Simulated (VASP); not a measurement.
# Os (Fd-3m) in VASP: single point with PBE

Aim: the single point of Os with PBE.

All numbers are computed with VASP 6.6.1; they aren't measurements. Logs are shortened: lines on timing, memory, paths and dates and some standing lists are left out, and cuts for length are marked.

## (1) The cell of the first run

The structure is cubic, space group Fd-3m (No. 227). The conventional cell has a = 5.557 Å, b = 5.557 Å, c = 5.557 Å, α = 90.00°, β = 90.00°, γ = 90.00°. Os (site symmetry -43m) has 4 Os at 2.41 Å within 3.2 Å.

## (2) Single point, PBE, non-collinear spin, zero start, spin-orbit coupling

Contents of INCAR:

```
ALGO     = Normal         # electronic algorithm
EDIFF    = 1E-6           # SCF threshold, eV
ENCUT    = 520            # plane-wave cutoff, eV
GGA      = PE             # functional
GGA_COMPAT= F            
ISIF     = 2              # what is computed and relaxed
ISMEAR   = -1             # smearing method
LASPH    = T              # aspherical terms in the spheres
LCHARG   = F              # write CHGCAR
LMAXMIX  = 4              # l up to which the mixer works
LNONCOLLINEAR= T              # non-collinear magnetism
LORBIT   = 11             # projections on sites
LORBMOM  = T            
LREAL    = F              # projectors in reciprocal space
LSORBIT  = T              # spin-orbit coupling
LWAVE    = F              # write WAVECAR
MAGMOM   = 0 0 0 0 0 0    # initial moments
NBANDS   = 28             # bands
NELM     = 150            # most SCF steps
PREC     = Accurate       # precision mode
SIGMA    = 0.08           # smearing width, eV
```

Contents of KPOINTS:

```
k-points
0
Gamma
  10 10 10
```

Contents of POSCAR:

```
Os
1.0
    0.0000000000      2.7782513531      2.7782513531
    2.7782513531      0.0000000000      2.7782513531
    2.7782513531      2.7782513531      0.0000000000
Os
2
Direct
    0.0000000000      0.0000000000      0.0000000000
    0.2500000000      0.2500000000      0.2500000000
```

Potentials or basis: VASP PAW PBE potentials, release 64 (Os).

On the command line:

```console
$ cat potpaw_PBE.64/Os/POTCAR > POTCAR
$ mpirun -np 1 vasp_ncl > vasp.out
```

OUTCAR:

```text
EDIFF = 1E-6
   ENCUT = 520
   GGA = PE
   ISIF = 2
   ISMEAR = -1
   LASPH = T
   LNONCOLLINEAR = T
   LORBIT = 11
   LREAL = F
   LSORBIT = T
   NELM = 150
   PREC = Accurate

 ion  position               nearest neighbor table
   1  0.000  0.000  0.000-   2 2.41   2 2.41   2 2.41   2 2.41
   2  0.250  0.250  0.250-   1 2.41   1 2.41   1 2.41   1 2.41

  LATTYP: Found a face centered cubic cell.
 ALAT       =     5.5565027062

  Lattice vectors:

 A1 = (   0.0000000000,   2.7782513531,   2.7782513531)
 A2 = (   2.7782513531,   0.0000000000,   2.7782513531)
 A3 = (   2.7782513531,   2.7782513531,   0.0000000000)

Analysis of symmetry for initial positions (statically):
=====================================================================
 Subroutine PRICEL returns:
 Original cell was already a primitive cell.

 Routine SETGRP: Setting up the symmetry group for a
 face centered cubic supercell.

 Subroutine GETGRP returns: Found 48 space group operations
 (whereof 24 operations were pure point group operations)
 out of a pool of 48 trial point group operations.

The static configuration has the point symmetry T_d .
 The point group associated with its full space group is O_h .

Analysis of symmetry for dynamics (positions and initial velocities):
=====================================================================
 Subroutine PRICEL returns:
 Original cell was already a primitive cell.

 Routine SETGRP: Setting up the symmetry group for a
 face centered cubic supercell.

 Subroutine GETGRP returns: Found 48 space group operations
 (whereof 24 operations were pure point group operations)
 out of a pool of 48 trial point group operations.

The dynamic configuration has the point symmetry T_d .
 The point group associated with its full space group is O_h .

Analysis of structural, dynamic, and magnetic symmetry:
=====================================================================
 Subroutine PRICEL returns:
 Original cell was already a primitive cell.

 Routine SETGRP: Setting up the symmetry group for a
 face centered cubic supercell.

 Subroutine GETGRP returns: Found 48 space group operations
 (whereof 24 operations were pure point group operations)
 out of a pool of 48 trial point group operations.

The overall configuration has the point symmetry T_d .
 The point group associated with its full space group is O_h .

 Subroutine INISYM returns: Found 48 space group operations
 (whereof 24 operations are pure point group operations),
 and found     1 'primitive' translations

----------------------------------------------------------------------------------------

                                     Primitive cell

  volume of cell :      42.8889

  direct lattice vectors                    reciprocal lattice vectors
     0.000000000  2.778251353  2.778251353    -0.179969318  0.179969318  0.179969318
     2.778251353  0.000000000  2.778251353     0.179969318 -0.179969318  0.179969318
     2.778251353  2.778251353  0.000000000     0.179969318  0.179969318 -0.179969318

  length of vectors
     3.929040743  3.929040743  3.929040743     0.311716002  0.311716002  0.311716002

  position of ions in fractional coordinates (direct lattice)
     0.000000000  0.000000000  0.000000000
     0.250000000  0.250000000  0.250000000

  ion indices of the primitive-cell ions
   primitive index   ion index
                 1           1
                 2           2

----------------------------------------------------------------------------------------

 KPOINTS: k-points

Automatic generation of k-mesh.
 Grid dimensions read from file:
 generate k-points for:   10   10   10

 Generating k-lattice:

  Cartesian coordinates                     Fractional coordinates (reciprocal lattice)
    -0.017996932  0.017996932  0.017996932     0.100000000  0.000000000  0.000000000
     0.017996932 -0.017996932  0.017996932     0.000000000  0.100000000  0.000000000
     0.017996932  0.017996932 -0.017996932     0.000000000  0.000000000  0.100000000

  Length of vectors
     0.031171600  0.031171600  0.031171600

  Shift w.r.t. Gamma in fractional coordinates (k-lattice)
     0.000000000  0.000000000  0.000000000

 Subroutine IBZKPT returns following result:
 ===========================================
[... 54 lines left out ...]
   ISIF   =      2    stress and relaxation
   ISYM   =      2    0-nonsym 1-usesym 2-fastsym
   POTIM  = 0.5000    time-step for ionic-motion
   TEBEG  =    0.0;   TEEND  =   0.0 temperature during run
   PSTRESS=    0.0 pullay stress
   NELECT =      16.0000    total number of electrons
   NUPDOWN=      -1.0000    fix difference up-down
   EMIN   =  10.00;   EMAX   =-10.00  energy-range for DOS
   EFERMI =   0.00;   METHOD = LEGACY
   ISMEAR =    -1;   SIGMA  =   0.08  broadening in eV -4-tet -1-fermi 0-gaus
   EFERMI_NEDOS =   21; number of points for ismear=-14 and -15
   IALGO  =     38    algorithm
   IMIX   =      4    mixing-type and parameters
     AMIX     =   0.40;   BMIX     =  1.00
     AMIX_MAG =   1.60;   BMIX_MAG =  1.00
  volume/ion in A,a.u.               =      21.44       144.71
  Fermi-wavevector in a.u.,A,eV,Ry     =   1.178510  2.227061 18.896941  1.388886
  Thomas-Fermi vector in A             =   2.314838
   LORBIT       =     11    0 simple, 1 ext, 2 COOP (PROOUT), +10 PAW based schemes
   GGA     = PE    functional components
   LHFCALC =     F    Hartree Fock is set to
   AEXX    =    0.0000 exact exchange contribution
   IVDW    =     0    specifies the selected vdW correction
   LEPSILON=     F    determine dielectric tensor
   LRPA    =     F    only Hartree local field effects (RPA)
  energy-cutoff  :      520.00
  volume of cell :       42.89
 maximum number of plane-waves:      2358
 NGX is ok and might be reduce to    30
   NGX = 15   NGY = 15   NGZ = 15

 number of electron      16.0000000 magnetization       0.0000000      0.0000000      0.0000000

 number of electron      16.0000001 magnetization      -0.0000000     -0.0000000      0.0000000

 number of electron      16.0000001 magnetization      -0.0000000      0.0000000      0.0000000

 Free energy of the ion-electron system (eV)
  ---------------------------------------------------
  ext. energy  EPLUGINS =         0.00000000
  ---------------------------------------------------
  free energy    TOTEN  =       -20.68053309 eV

  energy without entropy =      -20.64448371  energy(sigma->0) =      -20.66250840

 E-fermi :   4.3833     XC(G=0): -11.2219

 val. band max:        4.3818312250   @ k =   0.3000   0.2000   0.1000
 cond. band min:       4.4128229074   @ k =   0.4000   0.2000   0.0000
 fundamental gap:      0.0309916824
 Fermi energy:         4.3833470526

 k-point     1 :       0.0000    0.0000    0.0000
  band No.  band energies     occupation
      1      -3.1670      1.00000
      2      -3.1670      1.00000
      3       0.1669      1.00000
      4       0.1669      1.00000
      5       0.1669      1.00000
      6       0.1669      1.00000
[... 733 lines left out ...]
     27      10.9963      0.00000
     28      10.9963      0.00000

 [... further k-points ...]
[... 5 lines left out ...]
  --------------------------------------------------------------------------------------
  -------------------------------------------------------------------------------------
  Total       -0.1882388     -0.1882388     -0.1882388     -0.0000000      0.0000000     -0.0000000
  in kB       -7.0319380     -7.0319380     -7.0319380     -0.0000000      0.0000000     -0.0000000
  external PRESSURE =      -7.0319380 kB  Pullay stress =       0.0000000 kB

 VOLUME and BASIS-vectors are now :
 -----------------------------------------------------------------------------
  energy-cutoff  :      520.00
  volume of cell :       42.89
      direct lattice vectors                 reciprocal lattice vectors
     0.000000000  2.778251353  2.778251353    -0.179969318  0.179969318  0.179969318
     2.778251353  0.000000000  2.778251353     0.179969318 -0.179969318  0.179969318
     2.778251353  2.778251353  0.000000000     0.179969318  0.179969318 -0.179969318

 POSITION                                       TOTAL-FORCE (eV/Angst)
 -----------------------------------------------------------------------------------
      0.00000      0.00000      0.00000        -0.000000     -0.000000     -0.000000
      1.38913      1.38913      1.38913         0.000000      0.000000      0.000000
 -----------------------------------------------------------------------------------
    total drift:                                0.000000      0.000000      0.000000

  FREE ENERGIE OF THE ION-ELECTRON SYSTEM (eV)
  ---------------------------------------------------
  free  energy   TOTEN  =       -20.6805330871 eV

  energy  without entropy=      -20.6444837095  energy(sigma->0) =      -20.66250840

 orbital moment (x)

 # of ion     p       d       tot
 ----------------------------------------
  1        -0.000  -0.000  -0.000
  2        -0.000  -0.000  -0.000
 ----------------------------------------
           -0.000  -0.000  -0.000

 orbital moment (y)

 # of ion     p       d       tot
 ----------------------------------------
  1        -0.000   0.000   0.000
  2         0.000   0.000   0.000
 ----------------------------------------
           -0.000   0.000   0.000

 orbital moment (z)

 # of ion     p       d       tot
 ----------------------------------------
  1        -0.000   0.000  -0.000
  2         0.000   0.000   0.000
 ----------------------------------------
           -0.000   0.000  -0.000

 Spin-Orbit-Coupling matrix elements

 Ion:    1  E_soc:     -0.6720012
 l=   1
     0.0000000    -0.0377718    -0.0377718
    -0.0377718     0.0000000    -0.0377718
    -0.0377718    -0.0377718     0.0000000
 l=   2
     0.0000000    -0.0165304     0.0000000    -0.0165304    -0.0576980
    -0.0165304     0.0000000    -0.0432735    -0.0165304    -0.0144245
     0.0000000    -0.0432735     0.0000000    -0.0432735     0.0000000
    -0.0165304    -0.0165304    -0.0432735     0.0000000    -0.0144245
    -0.0576980    -0.0144245     0.0000000    -0.0144245     0.0000000
 l=   3
     0.0000000     0.0000000     0.0000000     0.0000000     0.0000000     0.0000000     0.0000000
     0.0000000     0.0000000     0.0000000     0.0000000     0.0000000     0.0000000     0.0000000
     0.0000000     0.0000000     0.0000000     0.0000000     0.0000000     0.0000000     0.0000000
     0.0000000     0.0000000     0.0000000     0.0000000     0.0000000     0.0000000     0.0000000
     0.0000000     0.0000000     0.0000000     0.0000000     0.0000000     0.0000000     0.0000000
     0.0000000     0.0000000     0.0000000     0.0000000     0.0000000     0.0000000     0.0000000
     0.0000000     0.0000000     0.0000000     0.0000000     0.0000000     0.0000000     0.0000000

 Ion:    2  E_soc:     -0.6720012
 l=   1
     0.0000000    -0.0377718    -0.0377718
    -0.0377718     0.0000000    -0.0377718
    -0.0377718    -0.0377718     0.0000000
 l=   2
     0.0000000    -0.0165304     0.0000000    -0.0165304    -0.0576980
    -0.0165304     0.0000000    -0.0432735    -0.0165304    -0.0144245
     0.0000000    -0.0432735     0.0000000    -0.0432735     0.0000000
    -0.0165304    -0.0165304    -0.0432735     0.0000000    -0.0144245
    -0.0576980    -0.0144245     0.0000000    -0.0144245     0.0000000
 l=   3
     0.0000000     0.0000000     0.0000000     0.0000000     0.0000000     0.0000000     0.0000000
     0.0000000     0.0000000     0.0000000     0.0000000     0.0000000     0.0000000     0.0000000
     0.0000000     0.0000000     0.0000000     0.0000000     0.0000000     0.0000000     0.0000000
     0.0000000     0.0000000     0.0000000     0.0000000     0.0000000     0.0000000     0.0000000
     0.0000000     0.0000000     0.0000000     0.0000000     0.0000000     0.0000000     0.0000000
     0.0000000     0.0000000     0.0000000     0.0000000     0.0000000     0.0000000     0.0000000
     0.0000000     0.0000000     0.0000000     0.0000000     0.0000000     0.0000000     0.0000000

 total charge

# of ion       s       p       d       tot
------------------------------------------
    1        0.782   0.551   6.050   7.382
    2        0.782   0.551   6.050   7.382
--------------------------------------------------
tot          1.564   1.102  12.099  14.764

 magnetization (x)

# of ion       s       p       d       tot
------------------------------------------
    1        0.000  -0.000   0.000   0.000
    2       -0.000   0.000   0.000  -0.000
--------------------------------------------------
tot          0.000  -0.000   0.000   0.000

 magnetization (y)

# of ion       s       p       d       tot
------------------------------------------
    1        0.000   0.000   0.000   0.000
    2        0.000   0.000   0.000   0.000
--------------------------------------------------
tot          0.000   0.000   0.000   0.000

 magnetization (z)

# of ion       s       p       d       tot
------------------------------------------
    1        0.000   0.000   0.000   0.000
    2        0.000   0.000   0.000   0.000
--------------------------------------------------
tot          0.000   0.000   0.000   0.000
```

Wall time 96 s (1 thread of Intel Xeon Platinum 8488C (Sapphire Rapids), shared host); peak memory 0.31 GiB.

Results:

* Free energy: -20.6805 eV
* Pressure: -0.7 GPa
* Net moment: 0.00 μB per cell
* Valence electrons inside the program's atomic spheres: Os 7.38

Moments on the atoms (μB; x, y, z):
```
Os  0.00 0.00 0.00
Os  0.00 0.00 0.00
```
